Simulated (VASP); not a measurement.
# Ba3SbP (Pm-3m) in VASP: notebook

Ba3SbP is run at these levels: PBE; tasks: single point, relaxation of volume and atoms at fixed shape.

Program: VASP 6.6.1. These are calculated values, not measurements. Logs are shortened: lines on timing, memory, paths and dates and some standing lists are left out, and cuts for length are marked.

### 1 The cell of the first run

It takes space group Pm-3m (No. 221, cubic). The conventional cell has a = 6.075 Å, b = 6.075 Å, c = 6.075 Å, α = 90.00°, β = 90.00°, γ = 90.00°. Within 4.0 Å of Ba (site symmetry 4/mmm) lie 2 P at 3.04 Å. Sb (site symmetry m-3m) has 12 Ba at 4.30 Å and 8 P at 5.26 Å within 5.6 Å. Within 4.0 Å of P (site symmetry m-3m) lie 6 Ba at 3.04 Å.

### 2 Single point, PBE

INCAR

```
ALGO     = Normal         # electronic algorithm
EDIFF    = 1E-7           # SCF threshold, eV
ENCUT    = 520            # plane-wave cutoff, eV
GGA      = PE             # functional
ISIF     = 2              # what is computed and relaxed
ISMEAR   = -1             # smearing method
LASPH    = True           # aspherical terms in the spheres
LCHARG   = False          # write CHGCAR
LREAL    = False          # projectors in reciprocal space
LWAVE    = False          # write WAVECAR
NBANDS   = 28             # bands
NELM     = 100            # most SCF steps
PREC     = Accurate       # precision mode
SIGMA    = 0.05           # smearing width, eV
```

KPOINTS

```
k-points
0
Gamma
  4 4 4
```

POSCAR

```
Ba3SbP
1.0
    6.0745246223      0.0000000000      0.0000000000
    0.0000000000      6.0745246223      0.0000000000
    0.0000000000      0.0000000000      6.0745246223
Ba Sb P
3 1 1
Direct
    0.0000000000      0.5000000000      0.5000000000
    0.5000000000      0.0000000000      0.5000000000
    0.5000000000      0.5000000000      0.0000000000
    0.0000000000      0.0000000000      0.0000000000
    0.5000000000      0.5000000000      0.5000000000
```

Potentials or basis: VASP PAW PBE potentials, release 64 (Ba_sv, Sb, P).

The run is started by

```bash
cat potpaw_PBE.64/Ba_sv/POTCAR potpaw_PBE.64/Sb/POTCAR potpaw_PBE.64/P/POTCAR > POTCAR
mpirun -np 1 vasp_std > vasp.out
```

OUTCAR:

```text
EDIFF = 1E-7
   ENCUT = 520
   GGA = PE
   ISIF = 2
   ISMEAR = -1
   LASPH = True
   LREAL = False
   NELM = 100
   PREC = Accurate

 ion  position               nearest neighbor table
   1  0.000  0.500  0.500-   5 3.04   5 3.04   2 4.30   3 4.30   2 4.30   2 4.30   3 4.30   3 4.30
                             3 4.30   2 4.30
   2  0.500  0.000  0.500-   5 3.04   5 3.04   1 4.30   3 4.30   1 4.30   3 4.30   3 4.30   3 4.30
                             1 4.30   1 4.30
   3  0.500  0.500  0.000-   5 3.04   5 3.04   1 4.30   1 4.30   2 4.30   2 4.30   2 4.30   2 4.30
                             1 4.30   1 4.30
   4  0.000  0.000  0.000-
   5  0.500  0.500  0.500-   1 3.04   2 3.04   3 3.04   3 3.04   2 3.04   1 3.04

  LATTYP: Found a simple cubic cell.
 ALAT       =     6.0745246223

  Lattice vectors:

 A1 = (   6.0745246223,   0.0000000000,   0.0000000000)
 A2 = (   0.0000000000,   6.0745246223,   0.0000000000)
 A3 = (   0.0000000000,   0.0000000000,   6.0745246223)

Analysis of symmetry for initial positions (statically):
=====================================================================
 Subroutine PRICEL returns:
 Original cell was already a primitive cell.

 Routine SETGRP: Setting up the symmetry group for a
 simple cubic supercell.

 Subroutine GETGRP returns: Found 48 space group operations
 (whereof 48 operations were pure point group operations)
 out of a pool of 48 trial point group operations.

The static configuration has the point symmetry O_h .

Analysis of symmetry for dynamics (positions and initial velocities):
=====================================================================
 Subroutine PRICEL returns:
 Original cell was already a primitive cell.

 Routine SETGRP: Setting up the symmetry group for a
 simple cubic supercell.

 Subroutine GETGRP returns: Found 48 space group operations
 (whereof 48 operations were pure point group operations)
 out of a pool of 48 trial point group operations.

The dynamic configuration has the point symmetry O_h .

 Subroutine INISYM returns: Found 48 space group operations
 (whereof 48 operations are pure point group operations),
 and found     1 'primitive' translations

----------------------------------------------------------------------------------------

                                     Primitive cell

  volume of cell :     224.1490

  direct lattice vectors                    reciprocal lattice vectors
     6.074524622  0.000000000  0.000000000     0.164621935  0.000000000  0.000000000
     0.000000000  6.074524622  0.000000000     0.000000000  0.164621935  0.000000000
     0.000000000  0.000000000  6.074524622     0.000000000  0.000000000  0.164621935

  length of vectors
     6.074524622  6.074524622  6.074524622     0.164621935  0.164621935  0.164621935

  position of ions in fractional coordinates (direct lattice)
     0.000000000  0.500000000  0.500000000
     0.500000000  0.000000000  0.500000000
     0.500000000  0.500000000  0.000000000
     0.000000000  0.000000000  0.000000000
     0.500000000  0.500000000  0.500000000

  ion indices of the primitive-cell ions
   primitive index   ion index
                 1           1
                 2           2
                 3           3
                 4           4
                 5           5

----------------------------------------------------------------------------------------

 KPOINTS: k-points

Automatic generation of k-mesh.
 Grid dimensions read from file:
 generate k-points for:    4    4    4

 Generating k-lattice:

  Cartesian coordinates                     Fractional coordinates (reciprocal lattice)
     0.041155484  0.000000000  0.000000000     0.250000000  0.000000000  0.000000000
     0.000000000  0.041155484  0.000000000     0.000000000  0.250000000  0.000000000
     0.000000000  0.000000000  0.041155484     0.000000000  0.000000000  0.250000000

  Length of vectors
     0.041155484  0.041155484  0.041155484

  Shift w.r.t. Gamma in fractional coordinates (k-lattice)
     0.000000000  0.000000000  0.000000000

 Subroutine IBZKPT returns following result:
 ===========================================

 Found     10 irreducible k-points:

 Following reciprocal coordinates:
            Coordinates               Weight
  0.000000  0.000000  0.000000      1.000000
  0.250000  0.000000  0.000000      6.000000
  0.500000  0.000000  0.000000      3.000000
  0.250000  0.250000  0.000000     12.000000
  0.500000  0.250000  0.000000     12.000000
  0.500000  0.500000  0.000000      3.000000
  0.250000  0.250000  0.250000      8.000000
  0.500000  0.250000  0.250000     12.000000
  0.500000  0.500000  0.250000      6.000000
  0.500000  0.500000  0.500000      1.000000
   k-points           NKPTS =     10   k-points in BZ     NKDIM =     10   number of bands    NBANDS=     28
   number of dos      NEDOS =    301   number of ions     NIONS =      5
   total plane-waves  NPLWV = 110592
   dimension x,y,z NGX =    48 NGY =   48 NGZ =   48
   dimension x,y,z NGXF=    96 NGYF=   96 NGZF=   96
   ions per type =               3   1   1
   NGX,Y,Z   is equivalent  to a cutoff of  13.14, 13.14, 13.14 a.u.
   NGXF,Y,Z  is equivalent  to a cutoff of  26.27, 26.27, 26.27 a.u.
 SYSTEM =  unknown system
   PREC   = accura    normal or accurate (medium, high low for compatibility)
   ISTART =      0    job   : 0-new  1-cont  2-samecut
   ICHARG =      2    charge: 1-file 2-atom 10-const
   ISPIN  =      1    spin polarized calculation?
   LNONCOLLINEAR =      F non collinear calculations
   LSORBIT =      F    spin-orbit coupling
   LASPH  =      T    aspherical Exc in radial PAW
   ENCUT  =  520.0 eV  38.22 Ry    6.18 a.u.  11.29 11.29 11.29*2*pi/ulx,y,z
   NELM   =    100;   NELMIN=  2; NELMDL= -5     # of ELM steps
   EDIFF  = 0.1E-06   stopping-criterion for ELM
   LREAL  =      F    real-space projection
   EDIFFG = 0.1E-05   stopping-criterion for IOM
   NSW    =      0    number of steps for IOM
   IBRION =     -1    ionic relax: 0-MD 1-quasi-New 2-CG
   NFREE  =      0    steps in history (QN), initial steepest desc. (CG)
   ISIF   =      2    stress and relaxation
   ISYM   =      2    0-nonsym 1-usesym 2-fastsym
   POTIM  = 0.5000    time-step for ionic-motion
   TEBEG  =    0.0;   TEEND  =   0.0 temperature during run
   PSTRESS=    0.0 pullay stress
   NELECT =      40.0000    total number of electrons
   NUPDOWN=      -1.0000    fix difference up-down
   EMIN   =  10.00;   EMAX   =-10.00  energy-range for DOS
   EFERMI =   0.00;   METHOD = LEGACY
   ISMEAR =    -1;   SIGMA  =   0.05  broadening in eV -4-tet -1-fermi 0-gaus
   EFERMI_NEDOS =   21; number of points for ismear=-14 and -15
   IALGO  =     38    algorithm
   IMIX   =      4    mixing-type and parameters
     AMIX     =   0.40;   BMIX     =  1.00
     AMIX_MAG =   1.60;   BMIX_MAG =  1.00
  volume/ion in A,a.u.               =      44.83       302.53
  Fermi-wavevector in a.u.,A,eV,Ry     =   0.921685  1.741732 11.558194  0.849503
  Thomas-Fermi vector in A             =   2.047129
   LORBIT       =      0    0 simple, 1 ext, 2 COOP (PROOUT), +10 PAW based schemes
   GGA     = PE    functional components
   LHFCALC =     F    Hartree Fock is set to
   AEXX    =    0.0000 exact exchange contribution
   IVDW    =     0    specifies the selected vdW correction
   LEPSILON=     F    determine dielectric tensor
   LRPA    =     F    only Hartree local field effects (RPA)
 non-spin polarized calculation
  energy-cutoff  :      520.00
  volume of cell :      224.15
 maximum number of plane-waves:      6088
 NGX is ok and might be reduce to    48

 number of electron      39.9999991 magnetization

 Free energy of the ion-electron system (eV)
  ---------------------------------------------------
  ext. energy  EPLUGINS =         0.00000000
  ---------------------------------------------------
  free energy    TOTEN  =       -19.45183793 eV

  energy without entropy =      -19.45078280  energy(sigma->0) =      -19.45131037

 E-fermi :   2.5346     XC(G=0):  -7.9413

 val. band max:        2.3528446315   @ k =   0.0000   0.0000   0.0000
 cond. band min:       2.6656311036   @ k =   0.0000   0.0000   0.0000
 fundamental gap:      0.3127864721
 Fermi energy:         2.5345570794

 k-point     1 :       0.0000    0.0000    0.0000
  band No.  band energies     occupation
      1     -25.8802      2.00000
      2     -25.8075      2.00000
      3     -25.8075      2.00000
      4     -11.3465      2.00000
      5     -11.3465      2.00000
      6     -11.3465      2.00000
[... 20 lines left out ...]
     27       5.5681      0.00000
     28       5.5681      0.00000

 k-point     2 :       0.2500    0.0000    0.0000
  band No.  band energies     occupation
      1     -25.8709      2.00000
      2     -25.8165      2.00000
      3     -25.8074      2.00000
      4     -11.3148      2.00000
      5     -11.3088      2.00000
      6     -11.3088      2.00000
[... 20 lines left out ...]
     27       5.1672      0.00000
     28       5.9936      0.00000

 k-point     3 :       0.5000    0.0000    0.0000
  band No.  band energies     occupation
      1     -25.8560      2.00000
      2     -25.8311      2.00000
      3     -25.8073      2.00000
      4     -11.2562      2.00000
      5     -11.2562      2.00000
      6     -11.2131      2.00000
[... 20 lines left out ...]
     27       4.7811      0.00000
     28       5.6615      0.00000

 k-point     4 :       0.2500    0.2500    0.0000
  band No.  band energies     occupation
      1     -25.8626      2.00000
      2     -25.8192      2.00000
      3     -25.8126      2.00000
      4     -11.4127      2.00000
      5     -11.2687      2.00000
      6     -11.2009      2.00000
[... 20 lines left out ...]
     27       5.4771      0.00000
     28       5.8339      0.00000

 k-point     5 :       0.5000    0.2500    0.0000
  band No.  band energies     occupation
      1     -25.8487      2.00000
      2     -25.8310      2.00000
      3     -25.8143      2.00000
      4     -11.4515      2.00000
      5     -11.2588      2.00000
      6     -11.2088      2.00000
[... 20 lines left out ...]
     27       5.3384      0.00000
     28       5.6871      0.00000

 k-point     6 :       0.5000    0.5000    0.0000
  band No.  band energies     occupation
      1     -25.8316      2.00000
      2     -25.8310      2.00000
      3     -25.8310      2.00000
      4     -11.5581      2.00000
      5     -11.3106      2.00000
      6     -11.1214      2.00000
[... 20 lines left out ...]
     27       5.4546      0.00000
     28       5.5162      0.00000

 k-point     7 :       0.2500    0.2500    0.2500
  band No.  band energies     occupation
      1     -25.8556      2.00000
      2     -25.8192      2.00000
      3     -25.8192      2.00000
      4     -11.5396      2.00000
      5     -11.2216      2.00000
      6     -11.2216      2.00000
[... 20 lines left out ...]
     27       5.4586      0.00000
     28       5.4586      0.00000

 k-point     8 :       0.5000    0.2500    0.2500
  band No.  band energies     occupation
      1     -25.8434      2.00000
      2     -25.8310      2.00000
      3     -25.8191      2.00000
      4     -11.6226      2.00000
      5     -11.2653      2.00000
      6     -11.2394      2.00000
[... 20 lines left out ...]
     27       5.4671      0.00000
     28       5.5721      0.00000

 k-point     9 :       0.5000    0.5000    0.2500
  band No.  band energies     occupation
      1     -25.8312      2.00000
      2     -25.8309      2.00000
      3     -25.8309      2.00000
      4     -11.7346      2.00000
      5     -11.3076      2.00000
      6     -11.2495      2.00000
[... 20 lines left out ...]
     27       4.9812      0.00000
     28       5.7359      0.00000

 k-point    10 :       0.5000    0.5000    0.5000
  band No.  band energies     occupation
      1     -25.8308      2.00000
      2     -25.8308      2.00000
      3     -25.8308      2.00000
      4     -11.8566      2.00000
      5     -11.3046      2.00000
      6     -11.3046      2.00000
[... 20 lines left out ...]
     27       4.7074      0.00000
     28       6.1175      0.00000

------------------------ aborting loop because EDIFF is reached ----------------------------------------

  FORCE on cell =-STRESS in cart. coord.  units (eV):
  Direction    XX          YY          ZZ          XY          YZ          ZX
  --------------------------------------------------------------------------------------
  -------------------------------------------------------------------------------------
  Total        0.5952696      0.5952696      0.5952696      0.0000000      0.0000000      0.0000000
  in kB        4.2548811      4.2548811      4.2548811      0.0000000      0.0000000      0.0000000
  external PRESSURE =       4.2548811 kB  Pullay stress =       0.0000000 kB

 VOLUME and BASIS-vectors are now :
 -----------------------------------------------------------------------------
  energy-cutoff  :      520.00
  volume of cell :      224.15
      direct lattice vectors                 reciprocal lattice vectors
     6.074524622  0.000000000  0.000000000     0.164621935  0.000000000  0.000000000
     0.000000000  6.074524622  0.000000000     0.000000000  0.164621935  0.000000000
     0.000000000  0.000000000  6.074524622     0.000000000  0.000000000  0.164621935

 POSITION                                       TOTAL-FORCE (eV/Angst)
 -----------------------------------------------------------------------------------
      0.00000      3.03726      3.03726         0.000000      0.000000      0.000000
      3.03726      0.00000      3.03726         0.000000      0.000000      0.000000
      3.03726      3.03726      0.00000         0.000000      0.000000      0.000000
      0.00000      0.00000      0.00000         0.000000      0.000000      0.000000
      3.03726      3.03726      3.03726         0.000000      0.000000      0.000000
 -----------------------------------------------------------------------------------
    total drift:                                0.000000     -0.000000     -0.000000

  FREE ENERGIE OF THE ION-ELECTRON SYSTEM (eV)
  ---------------------------------------------------
  free  energy   TOTEN  =       -19.4518379321 eV

  energy  without entropy=      -19.4507828033  energy(sigma->0) =      -19.45131037
```

Wall time 64 s (1 thread of Intel Xeon Platinum 8488C (Sapphire Rapids), shared host); peak memory 0.35 GiB.

What came out:

```
Free energy            : -19.4518 eV
Pressure               : 0.4 GPa
Band gap on the k mesh : 0.31 eV
```

Levels at points of the mesh, in eV from the valence-band top:
```
           k point  band 18  band 19  band 20  band 21  band 22  band 23
(0.00, 0.00, 0.00)     0.00     0.00     0.00     0.31     0.46     0.46
(0.50, 0.00, 0.00)    -0.77    -0.63    -0.63     0.83     1.39     1.46
(0.50, 0.50, 0.00)    -1.14    -0.95    -0.95     1.87     1.87     2.04
(0.50, 0.50, 0.50)    -0.79    -0.79    -0.79     1.62     1.62     1.62
```

Caveat: semilocal functionals underestimate gaps, and a narrow one can read as zero; spin-orbit coupling is left out, which moves the levels of the heavy elements.

### 3 Relaxation of volume and atoms at fixed shape, PBE

This run uses another cell than the first one, of 45.69 Å³/atom.

INCAR

```
ALGO = Normal ; EDIFF = 1E-7
EDIFFG = -0.03 ; ENCUT = 600
GGA = PE ; IBRION = 2
ISIF = 8 ; ISMEAR = -1
LASPH = T ; LCHARG = F
LREAL = F ; LWAVE = F
NELM = 80 ; NSW = 60
PREC = Accurate ; SIGMA = 0.05
```

KPOINTS is that of step 2.

Changes to POSCAR since step 2:

```diff
@@ -2,5 +2,5 @@
 1.0
-    6.0745246223      0.0000000000      0.0000000000
-    0.0000000000      6.0745246223      0.0000000000
-    0.0000000000      0.0000000000      6.0745246223
+    6.1131770000      0.0000000000      0.0000000000
+    0.0000000000      6.1131770000      0.0000000000
+    0.0000000000      0.0000000000      6.1131770000
 Ba Sb P
```

Potentials or basis: VASP PAW PBE potentials, release 64 (Ba_sv, Sb, P).

The run is started by

```bash
cat potpaw_PBE.64/Ba_sv/POTCAR potpaw_PBE.64/Sb/POTCAR potpaw_PBE.64/P/POTCAR > POTCAR
mpirun -np 1 vasp_std > vasp.out
```

Wall time 1.7 min (1 thread of AMD EPYC 7R13 (Zen 3), shared host); peak memory 0.35 GiB.

It converged, with:

* Free energy: -19.4576 eV
* Pressure after relaxing: -0.1 GPa
* Band gap on the k mesh: 0.29 eV

Final structure:
```
Ba Sb P
1.0
     6.11318    0.00000    0.00000
     0.00000    6.11318    0.00000
     0.00000    0.00000    6.11318
Ba Sb P
3 1 1
Direct
  0.00000 0.50000 0.50000
  0.50000 0.00000 0.50000
  0.50000 0.50000 0.00000
  0.00000 0.00000 0.00000
  0.50000 0.50000 0.50000
```

Levels at points of the mesh, in eV from the valence-band top:
| k point | band 18 | band 19 | band 20 | band 21 | band 22 | band 23 |
| --- | --- | --- | --- | --- | --- | --- |
| (0.00, 0.00, 0.00) | 0.00 | 0.00 | 0.00 | 0.29 | 0.49 | 0.49 |
| (0.50, 0.00, 0.00) | -0.73 | -0.64 | -0.64 | 0.87 | 1.37 | 1.47 |
| (0.50, 0.50, 0.00) | -1.09 | -0.94 | -0.90 | 1.87 | 1.87 | 2.02 |
| (0.50, 0.50, 0.50) | -0.76 | -0.76 | -0.76 | 1.62 | 1.62 | 1.62 |

Caveat: the relaxation stopped at its first step, so nothing moved; semilocal functionals underestimate gaps, and a narrow one can read as zero; spin-orbit coupling is left out, which moves the levels of the heavy elements.
